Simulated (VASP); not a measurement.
# MgSe (I-4m2) in VASP: further runs

MgSe is run at these levels: r2SCAN; tasks: single point.

Program: VASP 6.6.1. These are calculated values, not measurements. Logs are shortened: lines on timing, memory, paths and dates and some standing lists are left out, and cuts for length are marked.

## Step 1: The cell of the first run

Symmetry: I-4m2, No. 119, tetragonal system. The conventional cell has a = 4.205 Å, b = 4.205 Å, c = 6.007 Å, α = 90.00°, β = 90.00°, γ = 90.00°. Mg (site symmetry -4m2) has 4 Se at 2.58 Å within 3.4 Å. Se (site symmetry -4m2) has 4 Mg at 2.58 Å within 3.4 Å.

## Step 2: Single point, r2SCAN (uniaxial z strain +1.0%)

The input, POSCAR:

```
MgSe
1.0
    0.0000000000      2.9735414862      3.0032769011
    2.9735414862      0.0000000000      3.0032769011
    2.9735414862      2.9735414862      0.0000000000
Mg Se
1 1
Direct
    0.0000000000      0.0000000000      0.0000000000
    0.2500000000      0.2500000000      0.2500000000
```

The input, INCAR.step1:

```
SYSTEM = MgSe
ALGO = Normal
EDIFF = 1E-5
ENCUT = 660
GGA = PE
GGA_COMPAT = .FALSE.
ISMEAR = 0
LASPH = .TRUE.
LCHARG = .FALSE.
LREAL = .FALSE.
LWAVE = .TRUE.
NBANDS = 11
NELM = 120
PREC = Accurate
SIGMA = 0.01
```

The input, INCAR.step2:

```
SYSTEM = MgSe
ALGO = Normal
EDIFF = 1E-6
ENCUT = 660
GGA_COMPAT = .FALSE.
ISIF = 2
ISMEAR = 0
ISTART = 1
LASPH = .TRUE.
LCHARG = .TRUE.
LELF = .TRUE.
LMIXTAU = .TRUE.
LREAL = .FALSE.
LVHAR = .TRUE.
LWAVE = .FALSE.
METAGGA = R2SCAN
NBANDS = 11
NELM = 120
PREC = Accurate
SIGMA = 0.01
```

The input, KPOINTS:

```
k-points
0
G
  8 8 8
  0 0 0
```

Potentials or basis: VASP PAW PBE potentials, release 64 (Mg, Se).

Command:

```bash
> cat potpaw_PBE.64/Mg/POTCAR potpaw_PBE.64/Se/POTCAR > POTCAR
> cp INCAR.step1 INCAR
> mpirun -np 1 vasp_std > vasp.out
> cp INCAR.step2 INCAR
> mpirun -np 1 vasp_std > vasp.out
```

OUTCAR:

```text
SYSTEM = MgSe
   EDIFF = 1E-6
   ENCUT = 660
   ISIF = 2
   ISMEAR = 0
   ISTART = 1
   LASPH = .TRUE.
   LREAL = .FALSE.
   METAGGA = R2SCAN
   NELM = 120
   PREC = Accurate

 ion  position               nearest neighbor table
   1  0.000  0.000  0.000-   2 2.58   2 2.58   2 2.58   2 2.58
   2  0.250  0.250  0.250-   1 2.58   1 2.58   1 2.58   1 2.58

  LATTYP: Found a body centered tetragonal cell.
 ALAT       =     4.2052226981
 C/A-ratio  =     1.4283556980

  Lattice vectors:

 A1 = (  -2.9735414862,   0.0000000000,   3.0032769011)
 A2 = (   2.9735414862,   0.0000000000,   3.0032769011)
 A3 = (   0.0000000000,   2.9735414862,  -3.0032769011)

Analysis of symmetry for initial positions (statically):
=====================================================================
 Subroutine PRICEL returns:
 Original cell was already a primitive cell.

 Routine SETGRP: Setting up the symmetry group for a
 body centered tetragonal supercell.

 Subroutine GETGRP returns: Found  8 space group operations
 (whereof  8 operations were pure point group operations)
 out of a pool of 16 trial point group operations.

The static configuration has the point symmetry D_2d.

Analysis of symmetry for dynamics (positions and initial velocities):
=====================================================================
 Subroutine PRICEL returns:
 Original cell was already a primitive cell.

 Routine SETGRP: Setting up the symmetry group for a
 body centered tetragonal supercell.

 Subroutine GETGRP returns: Found  8 space group operations
 (whereof  8 operations were pure point group operations)
 out of a pool of 16 trial point group operations.

The dynamic configuration has the point symmetry D_2d.

 Subroutine INISYM returns: Found  8 space group operations
 (whereof  8 operations are pure point group operations),
 and found     1 'primitive' translations

----------------------------------------------------------------------------------------

                                     Primitive cell

  volume of cell :      53.1096

  direct lattice vectors                    reciprocal lattice vectors
     0.000000000  2.973541486  3.003276901    -0.168149663  0.168149663  0.166484815
     2.973541486  0.000000000  3.003276901     0.168149663 -0.168149663  0.166484815
     2.973541486  2.973541486  0.000000000     0.168149663  0.168149663 -0.166484815

  length of vectors
     4.226301115  4.226301115  4.205222698     0.290285743  0.290285743  0.290285743

  position of ions in fractional coordinates (direct lattice)
     0.000000000  0.000000000  0.000000000
     0.250000000  0.250000000  0.250000000

  ion indices of the primitive-cell ions
   primitive index   ion index
                 1           1
                 2           2

----------------------------------------------------------------------------------------

 KPOINTS: k-points

Automatic generation of k-mesh.
 Grid dimensions read from file:
 generate k-points for:    8    8    8

 Generating k-lattice:

  Cartesian coordinates                     Fractional coordinates (reciprocal lattice)
    -0.021018708  0.021018708  0.020810602     0.125000000 -0.000000000  0.000000000
     0.021018708 -0.021018708  0.020810602    -0.000000000  0.125000000  0.000000000
     0.021018708  0.021018708 -0.020810602     0.000000000  0.000000000  0.125000000

  Length of vectors
     0.036285718  0.036285718  0.036285718

  Shift w.r.t. Gamma in fractional coordinates (k-lattice)
     0.000000000  0.000000000  0.000000000

 Subroutine IBZKPT returns following result:
 ===========================================

 Found     59 irreducible k-points:

 Following reciprocal coordinates:
            Coordinates               Weight
  0.000000  0.000000  0.000000      1.000000
  0.125000  0.000000  0.000000      8.000000
  0.250000  0.000000  0.000000      8.000000
  0.375000  0.000000  0.000000      8.000000
  0.500000  0.000000  0.000000      4.000000
  0.125000  0.125000  0.000000      2.000000
[... 16 lines left out ...]
  0.250000  0.000000  0.125000     16.000000
  0.375000  0.000000  0.125000     16.000000
 [... further k-points ...]
   k-points           NKPTS =     59   k-points in BZ     NKDIM =     59   number of bands    NBANDS=     11
   number of dos      NEDOS =    301   number of ions     NIONS =      2
   total plane-waves  NPLWV =  46656
   dimension x,y,z NGX =    36 NGY =   36 NGZ =   36
   dimension x,y,z NGXF=    72 NGYF=   72 NGZF=   72
   ions per type =               1   1
   NGX,Y,Z   is equivalent  to a cutoff of  14.16, 14.16, 14.23 a.u.
   NGXF,Y,Z  is equivalent  to a cutoff of  28.32, 28.32, 28.46 a.u.
 SYSTEM =  MgSe
   PREC   = accura    normal or accurate (medium, high low for compatibility)
   ISTART =      1    job   : 0-new  1-cont  2-samecut
   ICHARG =      0    charge: 1-file 2-atom 10-const
   ISPIN  =      1    spin polarized calculation?
   LNONCOLLINEAR =      F non collinear calculations
   LSORBIT =      F    spin-orbit coupling
   LASPH  =      T    aspherical Exc in radial PAW
   ENCUT  =  660.0 eV  48.51 Ry    6.96 a.u.   8.85  8.85  8.81*2*pi/ulx,y,z
   NELM   =    120;   NELMIN=  2; NELMDL=  0     # of ELM steps
   EDIFF  = 0.1E-05   stopping-criterion for ELM
   LREAL  =      F    real-space projection
   EDIFFG = 0.1E-04   stopping-criterion for IOM
   NSW    =      0    number of steps for IOM
   IBRION =     -1    ionic relax: 0-MD 1-quasi-New 2-CG
   NFREE  =      0    steps in history (QN), initial steepest desc. (CG)
   ISIF   =      2    stress and relaxation
   ISYM   =      2    0-nonsym 1-usesym 2-fastsym
   POTIM  = 0.5000    time-step for ionic-motion
   TEBEG  =    0.0;   TEEND  =   0.0 temperature during run
   PSTRESS=    0.0 pullay stress
   NELECT =       8.0000    total number of electrons
   NUPDOWN=      -1.0000    fix difference up-down
   EMIN   =  10.00;   EMAX   =-10.00  energy-range for DOS
   EFERMI =   0.00;   METHOD = LEGACY
   ISMEAR =     0;   SIGMA  =   0.01  broadening in eV -4-tet -1-fermi 0-gaus
   EFERMI_NEDOS =   21; number of points for ismear=-14 and -15
   IALGO  =     38    algorithm
   IMIX   =      4    mixing-type and parameters
     AMIX     =   0.40;   BMIX     =  1.00
     AMIX_MAG =   1.60;   BMIX_MAG =  1.00
  volume/ion in A,a.u.               =      26.55       179.20
  Fermi-wavevector in a.u.,A,eV,Ry     =   0.871058  1.646061 10.323310  0.758742
  Thomas-Fermi vector in A             =   1.990112
   LORBIT       =      0    0 simple, 1 ext, 2 COOP (PROOUT), +10 PAW based schemes
   METAGGA = R2SCAN    functional components
   LHFCALC =     F    Hartree Fock is set to
   AEXX    =    0.0000 exact exchange contribution
   IVDW    =     0    specifies the selected vdW correction
   LEPSILON=     F    determine dielectric tensor
   LRPA    =     F    only Hartree local field effects (RPA)
 non-spin polarized calculation
 Gauss-broadening in eV      SIGMA  =   0.01
  energy-cutoff  :      660.00
  volume of cell :       53.11
 maximum number of plane-waves:      2085
   NGX = 17   NGY = 17   NGZ = 17

 number of electron       8.0000000 magnetization

 Free energy of the ion-electron system (eV)
  ---------------------------------------------------
  ext. energy  EPLUGINS =         0.00000000
  ---------------------------------------------------
  free energy    TOTEN  =       -21.39805977 eV

  energy without entropy =      -21.39805977  energy(sigma->0) =      -21.39805977

 E-fermi :   0.4160     XC(G=0):  -8.4976

 val. band max:        0.3100432059   @ k =   0.0000   0.0000   0.0000
 cond. band min:       3.5716762595   @ k =   0.0000   0.0000   0.0000
 fundamental gap:      3.2616330536
 Fermi energy:         0.4160193649

 k-point     1 :       0.0000    0.0000    0.0000
  band No.  band energies     occupation
      1     -11.6686      2.00000
      2       0.2813      2.00000
      3       0.3100      2.00000
      4       0.3100      2.00000
      5       3.5717      0.00000
      6       8.0391      0.00000
      7       8.0416      0.00000
      8       8.0416      0.00000
      9      11.1230      0.00000
     10      11.2940      0.00000
     11      12.8486      0.00000

 k-point     2 :       0.1250    0.0000    0.0000
  band No.  band energies     occupation
      1     -11.5946      2.00000
      2      -0.4225      2.00000
      3       0.2288      2.00000
      4       0.2533      2.00000
      5       4.2724      0.00000
      6       7.8756      0.00000
      7       8.2156      0.00000
      8       8.2248      0.00000
      9      10.6044      0.00000
     10      10.7336      0.00000
     11      12.7368      0.00000

 k-point     3 :       0.2500    0.0000    0.0000
  band No.  band energies     occupation
      1     -11.4050      2.00000
      2      -1.6164      2.00000
      3       0.0885      2.00000
      4       0.1254      2.00000
      5       5.0937      0.00000
      6       8.0710      0.00000
      7       8.2645      0.00000
      8       8.3187      0.00000
      9      10.6592      0.00000
     10      10.6891      0.00000
     11      11.8962      0.00000

 k-point     4 :       0.3750    0.0000    0.0000
  band No.  band energies     occupation
      1     -11.1968      2.00000
      2      -2.5307      2.00000
      3      -0.0396      2.00000
      4       0.0083      2.00000
      5       5.2100      0.00000
      6       7.9251      0.00000
      7       8.0116      0.00000
      8       8.8141      0.00000
      9      11.9140      0.00000
     10      11.9586      0.00000
     11      12.0322      0.00000
[... 239 lines left out ...]
 k-point    22 :       0.1250    0.0000    0.1250
  band No.  band energies     occupation
      1     -11.5693      2.00000
      2      -0.4161      2.00000
      3       0.0863      2.00000
      4       0.1082      2.00000
      5       4.5285      0.00000
      6       7.4535      0.00000
      7       8.4759      0.00000
      8       8.5178      0.00000
      9       9.6936      0.00000
     10      11.4266      0.00000
     11      13.8109      0.00000

 k-point    23 :       0.2500    0.0000    0.1250
  band No.  band energies     occupation
      1     -11.4175      2.00000
      2      -1.3158      2.00000
      3      -0.0875      2.00000
      4      -0.0340      2.00000
      5       5.3476      0.00000
      6       7.2178      0.00000
      7       8.3430      0.00000
      8       8.8220      0.00000
      9       9.7365      0.00000
     10      11.5576      0.00000
     11      13.1457      0.00000

 k-point    24 :       0.3750    0.0000    0.1250
  band No.  band energies     occupation
      1     -11.2130      2.00000
      2      -2.2320      2.00000
      3      -0.2529      2.00000
      4      -0.1999      2.00000
      5       5.6615      0.00000
      6       7.3806      0.00000
      7       8.2929      0.00000
      8       8.5929      0.00000
      9      10.9852      0.00000
     10      12.6085      0.00000
     11      12.7947      0.00000

 [... further k-points ...]

------------------------ aborting loop because EDIFF is reached ----------------------------------------

  FORCE on cell =-STRESS in cart. coord.  units (eV):
  Direction    XX          YY          ZZ          XY          YZ          ZX
  --------------------------------------------------------------------------------------
  -------------------------------------------------------------------------------------
  Total       -0.2082018     -0.2082018     -0.2786302      0.0000000      0.0000000      0.0000000
  in kB       -6.2808981     -6.2808981     -8.4055344      0.0000000      0.0000000      0.0000000
  external PRESSURE =      -6.9891102 kB  Pullay stress =       0.0000000 kB

 VOLUME and BASIS-vectors are now :
 -----------------------------------------------------------------------------
  energy-cutoff  :      660.00
  volume of cell :       53.11
      direct lattice vectors                 reciprocal lattice vectors
     0.000000000  2.973541486  3.003276901    -0.168149663  0.168149663  0.166484815
     2.973541486  0.000000000  3.003276901     0.168149663 -0.168149663  0.166484815
     2.973541486  2.973541486  0.000000000     0.168149663  0.168149663 -0.166484815

 POSITION                                       TOTAL-FORCE (eV/Angst)
 -----------------------------------------------------------------------------------
      0.00000      0.00000      0.00000         0.000000      0.000000      0.000000
      1.48677      1.48677      1.50164        -0.000000     -0.000000     -0.000000
 -----------------------------------------------------------------------------------
    total drift:                                0.000000      0.000000      0.000000

  FREE ENERGIE OF THE ION-ELECTRON SYSTEM (eV)
  ---------------------------------------------------
  free  energy   TOTEN  =       -21.3980597689 eV

  energy  without entropy=      -21.3980597689  energy(sigma->0) =      -21.39805977
```

Wall time 87 s (1 thread of Intel Xeon 6975P-C (Granite Rapids), shared host); peak memory 0.25 GiB.

What came out:

| Quantity | Value |
| --- | --- |
| Free energy | -21.3981 eV |
| Pressure | -0.7 GPa |
| Band gap on the k mesh | 3.26 eV |

Stress tensor (GPa, compression positive):
```
-0.63  0.00  0.00
 0.00 -0.63  0.00
 0.00  0.00 -0.84
```

Caveat: the cell differs from its parent crystal (uniaxial z strain +1.0%); the PAW data sets were made with another functional, which shifts forces and pressure a little.

(Part 1 of 2 ends here.)
